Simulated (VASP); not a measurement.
# AgO2 (Pa-3) in VASP: notebook

The runs below take AgO2 through single point, relaxation of cell and atoms, with PBE.

All numbers are computed with VASP 6.6.1; they aren't measurements. Logs are shortened: lines on timing, memory, paths and dates and some standing lists are left out, and cuts for length are marked.

**1. The cell of the first run**

It takes space group Pa-3 (No. 205, cubic). Conventional cell: a = 5.375 Å, b = 5.375 Å, c = 5.375 Å, α = 90.00°, β = 90.00°, γ = 90.00°. Within 3.2 Å of Ag (site symmetry -3) lie 12 O at 2.35 to 3.14 Å. Within 1.9 Å of O (site symmetry 3) lie 1 O at 1.39 Å.

**2. Single point, PBE**

INCAR

```
  PREC = Accurate
  ENCUT = 700
  EDIFF = 1E-6
  ISMEAR = 0
  SIGMA = 0.2
  LREAL = F
  LASPH = T
  NELM = 120
  ALGO = Normal
  ISIF = 2
  LWAVE = F
  LCHARG = T
  GGA = PE
  LELF = T
  LVHAR = T
  NBANDS = 74
  GGA_COMPAT = F
```

KPOINTS

```
Automatic mesh
0
Gamma
  3 3 3
```

POSCAR

```
AgO2
1.0
    5.3747580626      0.0000000000      0.0000000000
    0.0000000000      5.3747580626      0.0000000000
    0.0000000000      0.0000000000      5.3747580626
Ag O
4 8
Direct
    0.5000000000      0.5000000000      0.0000000000
    0.0000000000      0.5000000000      0.5000000000
    0.0000000000      0.0000000000      0.0000000000
    0.5000000000      0.0000000000      0.5000000000
    0.9251127688      0.0748872312      0.5748872312
    0.0748872312      0.9251127688      0.4251127688
    0.5748872312      0.5748872312      0.5748872312
    0.4251127688      0.4251127688      0.4251127688
    0.5748872312      0.9251127688      0.0748872312
    0.4251127688      0.0748872312      0.9251127688
    0.0748872312      0.5748872312      0.9251127688
    0.9251127688      0.4251127688      0.0748872312
```

Potentials or basis: VASP PAW PBE potentials, release 64 (Ag_sv_GW, O).

On the command line:

```bash
$ cat potpaw_PBE.64/Ag_sv_GW/POTCAR potpaw_PBE.64/O/POTCAR > POTCAR
$ mpirun -np 1 vasp_std > vasp.out
```

OUTCAR:

```text
PREC = Accurate
   ENCUT = 700
   EDIFF = 1E-6
   ISMEAR = 0
   LREAL = F
   LASPH = T
   NELM = 120
   ISIF = 2
   GGA = PE

 ion  position               nearest neighbor table
   1  0.500  0.500  0.000-
   2  0.000  0.500  0.500-
   3  0.000  0.000  0.000-
   4  0.500  0.000  0.500-
   5  0.925  0.075  0.575-   6 1.39
   6  0.075  0.925  0.425-   5 1.39
   7  0.575  0.575  0.575-   8 1.39
   8  0.425  0.425  0.425-   7 1.39
   9  0.575  0.925  0.075-  10 1.39
  10  0.425  0.075  0.925-   9 1.39
  11  0.075  0.575  0.925-  12 1.39
  12  0.925  0.425  0.075-  11 1.39

  LATTYP: Found a simple cubic cell.
 ALAT       =     5.3747580626

  Lattice vectors:

 A1 = (   5.3747580626,   0.0000000000,   0.0000000000)
 A2 = (   0.0000000000,   5.3747580626,   0.0000000000)
 A3 = (   0.0000000000,   0.0000000000,   5.3747580626)

Analysis of symmetry for initial positions (statically):
=====================================================================
 Subroutine PRICEL returns:
 Original cell was already a primitive cell.

 Routine SETGRP: Setting up the symmetry group for a
 simple cubic supercell.

 Subroutine GETGRP returns: Found 24 space group operations
 (whereof  6 operations were pure point group operations)
 out of a pool of 48 trial point group operations.

The static configuration has the point symmetry S_6 .
 The point group associated with its full space group is T_h .

Analysis of symmetry for dynamics (positions and initial velocities):
=====================================================================
 Subroutine PRICEL returns:
 Original cell was already a primitive cell.

 Routine SETGRP: Setting up the symmetry group for a
 simple cubic supercell.

 Subroutine GETGRP returns: Found 24 space group operations
 (whereof  6 operations were pure point group operations)
 out of a pool of 48 trial point group operations.

The dynamic configuration has the point symmetry S_6 .
 The point group associated with its full space group is T_h .

 Subroutine INISYM returns: Found 24 space group operations
 (whereof  6 operations are pure point group operations),
 and found     1 'primitive' translations

----------------------------------------------------------------------------------------

                                     Primitive cell

  volume of cell :     155.2661

  direct lattice vectors                    reciprocal lattice vectors
     5.374758063  0.000000000  0.000000000     0.186054886  0.000000000  0.000000000
     0.000000000  5.374758063  0.000000000     0.000000000  0.186054886  0.000000000
     0.000000000  0.000000000  5.374758063     0.000000000  0.000000000  0.186054886

  length of vectors
     5.374758063  5.374758063  5.374758063     0.186054886  0.186054886  0.186054886

  position of ions in fractional coordinates (direct lattice)
     0.500000000  0.500000000  0.000000000
     0.000000000  0.500000000  0.500000000
     0.000000000  0.000000000  0.000000000
     0.500000000  0.000000000  0.500000000
     0.925112769  0.074887231  0.574887231
     0.074887231  0.925112769  0.425112769
     0.574887231  0.574887231  0.574887231
     0.425112769  0.425112769  0.425112769
     0.574887231  0.925112769  0.074887231
     0.425112769  0.074887231  0.925112769
     0.074887231  0.574887231  0.925112769
     0.925112769  0.425112769  0.074887231

  ion indices of the primitive-cell ions
   primitive index   ion index
                 1           1
                 2           2
                 3           3
                 4           4
                 5           5
                 6           6
                 7           7
                 8           8
                 9           9
                10          10
                11          11
                12          12

----------------------------------------------------------------------------------------

 KPOINTS: Automatic mesh

Automatic generation of k-mesh.
 Grid dimensions read from file:
 generate k-points for:    3    3    3

 Generating k-lattice:

  Cartesian coordinates                     Fractional coordinates (reciprocal lattice)
     0.062018295  0.000000000  0.000000000     0.333333333  0.000000000  0.000000000
     0.000000000  0.062018295  0.000000000     0.000000000  0.333333333  0.000000000
     0.000000000  0.000000000  0.062018295     0.000000000  0.000000000  0.333333333

  Length of vectors
     0.062018295  0.062018295  0.062018295

  Shift w.r.t. Gamma in fractional coordinates (k-lattice)
     0.000000000  0.000000000  0.000000000

 Subroutine IBZKPT returns following result:
 ===========================================

 Found      4 irreducible k-points:

 Following reciprocal coordinates:
            Coordinates               Weight
  0.000000  0.000000  0.000000      1.000000
  0.333333  0.000000  0.000000      6.000000
  0.333333  0.333333  0.000000     12.000000
  0.333333  0.333333  0.333333      8.000000
   k-points           NKPTS =      4   k-points in BZ     NKDIM =      4   number of bands    NBANDS=     74
   number of dos      NEDOS =    301   number of ions     NIONS =     12
   total plane-waves  NPLWV = 110592
   dimension x,y,z NGX =    48 NGY =   48 NGZ =   48
   dimension x,y,z NGXF=    96 NGYF=   96 NGZF=   96
   ions per type =               4   8
   NGX,Y,Z   is equivalent  to a cutoff of  14.85, 14.85, 14.85 a.u.
   NGXF,Y,Z  is equivalent  to a cutoff of  29.69, 29.69, 29.69 a.u.
 SYSTEM =  unknown system
   PREC   = accura    normal or accurate (medium, high low for compatibility)
   ISTART =      0    job   : 0-new  1-cont  2-samecut
   ICHARG =      2    charge: 1-file 2-atom 10-const
   ISPIN  =      1    spin polarized calculation?
   LNONCOLLINEAR =      F non collinear calculations
   LSORBIT =      F    spin-orbit coupling
   LASPH  =      T    aspherical Exc in radial PAW
   ENCUT  =  700.0 eV  51.45 Ry    7.17 a.u.  11.59 11.59 11.59*2*pi/ulx,y,z
   NELM   =    120;   NELMIN=  2; NELMDL= -5     # of ELM steps
   EDIFF  = 0.1E-05   stopping-criterion for ELM
   LREAL  =      F    real-space projection
   EDIFFG = 0.1E-04   stopping-criterion for IOM
   NSW    =      0    number of steps for IOM
   IBRION =     -1    ionic relax: 0-MD 1-quasi-New 2-CG
   NFREE  =      0    steps in history (QN), initial steepest desc. (CG)
   ISIF   =      2    stress and relaxation
   ISYM   =      2    0-nonsym 1-usesym 2-fastsym
   POTIM  = 0.5000    time-step for ionic-motion
   TEBEG  =    0.0;   TEEND  =   0.0 temperature during run
   PSTRESS=    0.0 pullay stress
   NELECT =     124.0000    total number of electrons
   NUPDOWN=      -1.0000    fix difference up-down
   EMIN   =  10.00;   EMAX   =-10.00  energy-range for DOS
   EFERMI =   0.00;   METHOD = LEGACY
   ISMEAR =     0;   SIGMA  =   0.20  broadening in eV -4-tet -1-fermi 0-gaus
   EFERMI_NEDOS =   21; number of points for ismear=-14 and -15
   IALGO  =     38    algorithm
   IMIX   =      4    mixing-type and parameters
     AMIX     =   0.40;   BMIX     =  1.00
     AMIX_MAG =   1.60;   BMIX_MAG =  1.00
  volume/ion in A,a.u.               =      12.94        87.32
  Fermi-wavevector in a.u.,A,eV,Ry     =   1.518879  2.870265 31.388545  2.306993
  Thomas-Fermi vector in A             =   2.627940
   LORBIT       =      0    0 simple, 1 ext, 2 COOP (PROOUT), +10 PAW based schemes
   GGA     = PE    functional components
   LHFCALC =     F    Hartree Fock is set to
   AEXX    =    0.0000 exact exchange contribution
   IVDW    =     0    specifies the selected vdW correction
   LEPSILON=     F    determine dielectric tensor
   LRPA    =     F    only Hartree local field effects (RPA)
 non-spin polarized calculation
 Gauss-broadening in eV      SIGMA  =   0.20
  energy-cutoff  :      700.00
  volume of cell :      155.27
 maximum number of plane-waves:      6619
 NGX is ok and might be reduce to    48
   NGX = 23   NGY = 23   NGZ = 23

 number of electron     123.9999982 magnetization

 Free energy of the ion-electron system (eV)
  ---------------------------------------------------
  ext. energy  EPLUGINS =         0.00000000
  ---------------------------------------------------
  free energy    TOTEN  =       -41.98031948 eV

  energy without entropy =      -41.80736662  energy(sigma->0) =      -41.89384305

 E-fermi :   3.7067     XC(G=0): -10.7486

 val. band max:        3.6038912823   @ k =   0.3333   0.0000   0.0000
 cond. band min:       3.7338313065   @ k =   0.3333   0.3333   0.0000
 fundamental gap:      0.1299400242
 Fermi energy:         3.7067069729

 k-point     1 :       0.0000    0.0000    0.0000
  band No.  band energies     occupation
      1     -87.1896      2.00000
      2     -87.1893      2.00000
      3     -87.1893      2.00000
      4     -87.1893      2.00000
      5     -50.6956      2.00000
      6     -50.6956      2.00000
[... 66 lines left out ...]
     73      12.3964      0.00000
     74      12.3964      0.00000

 k-point     2 :       0.3333    0.0000    0.0000
  band No.  band energies     occupation
      1     -87.1895      2.00000
      2     -87.1894      2.00000
      3     -87.1893      2.00000
      4     -87.1893      2.00000
      5     -50.6951      2.00000
      6     -50.6951      2.00000
[... 66 lines left out ...]
     73      12.3115      0.00000
     74      12.4715      0.00000

 k-point     3 :       0.3333    0.3333    0.0000
  band No.  band energies     occupation
      1     -87.1894      2.00000
      2     -87.1894      2.00000
      3     -87.1894      2.00000
      4     -87.1893      2.00000
      5     -50.6952      2.00000
      6     -50.6950      2.00000
[... 66 lines left out ...]
     73      11.6699      0.00000
     74      12.3478      0.00000

 k-point     4 :       0.3333    0.3333    0.3333
  band No.  band energies     occupation
      1     -87.1894      2.00000
      2     -87.1894      2.00000
      3     -87.1894      2.00000
      4     -87.1894      2.00000
      5     -50.6956      2.00000
      6     -50.6952      2.00000
[... 66 lines left out ...]
     73      10.8008      0.00000
     74      10.8654      0.00000

------------------------ aborting loop because EDIFF is reached ----------------------------------------

  FORCE on cell =-STRESS in cart. coord.  units (eV):
  Direction    XX          YY          ZZ          XY          YZ          ZX
  --------------------------------------------------------------------------------------
  -------------------------------------------------------------------------------------
  Total        0.5823383      0.5823383      0.5823383     -0.0000000      0.0000000     -0.0000000
  in kB        6.0090969      6.0090969      6.0090969     -0.0000000      0.0000000     -0.0000000
  external PRESSURE =       6.0090969 kB  Pullay stress =       0.0000000 kB

 VOLUME and BASIS-vectors are now :
 -----------------------------------------------------------------------------
  energy-cutoff  :      700.00
  volume of cell :      155.27
      direct lattice vectors                 reciprocal lattice vectors
     5.374758063  0.000000000  0.000000000     0.186054886  0.000000000  0.000000000
     0.000000000  5.374758063  0.000000000     0.000000000  0.186054886  0.000000000
     0.000000000  0.000000000  5.374758063     0.000000000  0.000000000  0.186054886

 POSITION                                       TOTAL-FORCE (eV/Angst)
 -----------------------------------------------------------------------------------
      2.68738      2.68738      0.00000         0.000000      0.000000      0.000000
      0.00000      2.68738      2.68738         0.000000      0.000000      0.000000
      0.00000      0.00000      0.00000         0.000000      0.000000      0.000000
      2.68738      0.00000      2.68738         0.000000      0.000000      0.000000
      4.97226      0.40250      3.08988        -0.157277      0.157277      0.157277
      0.40250      4.97226      2.28488         0.157277     -0.157277     -0.157277
      3.08988      3.08988      3.08988         0.157277      0.157277      0.157277
      2.28488      2.28488      2.28488        -0.157277     -0.157277     -0.157277
      3.08988      4.97226      0.40250         0.157277     -0.157277      0.157277
      2.28488      0.40250      4.97226        -0.157277      0.157277     -0.157277
      0.40250      3.08988      4.97226         0.157277      0.157277     -0.157277
      4.97226      2.28488      0.40250        -0.157277     -0.157277      0.157277
 -----------------------------------------------------------------------------------
    total drift:                               -0.000000      0.000000     -0.000000

  FREE ENERGIE OF THE ION-ELECTRON SYSTEM (eV)
  ---------------------------------------------------
  free  energy   TOTEN  =       -41.9803194845 eV

  energy  without entropy=      -41.8073666174  energy(sigma->0) =      -41.89384305
```

Wall time 79 s (1 thread of Intel Xeon Platinum 8488C (Sapphire Rapids), shared host); peak memory 0.34 GiB.

What came out:

```
Free energy            : -41.9803 eV
Pressure               : 0.6 GPa
Largest force          : 0.272 eV/Å
Band gap on the k mesh : zero (bands 62 and 63 overlap by 1.14 eV)
```

Forces in eV/Å, atoms in the order of the input:
```
Ag   0.000  0.000  0.000
Ag   0.000  0.000  0.000
Ag   0.000  0.000  0.000
Ag   0.000  0.000  0.000
O   -0.157  0.157  0.157
O    0.157 -0.157 -0.157
O    0.157  0.157  0.157
O   -0.157 -0.157 -0.157
O    0.157 -0.157  0.157
O   -0.157  0.157 -0.157
O    0.157  0.157 -0.157
O   -0.157 -0.157  0.157
```

Caveat: the k points lie up to 0.39 Å⁻¹ apart, too coarse for converged energies and pressures of a metal.

(Part 1 of 2 ends here.)

The gap in the log of VASP goes by the Fermi energy; the results here count the filled bands.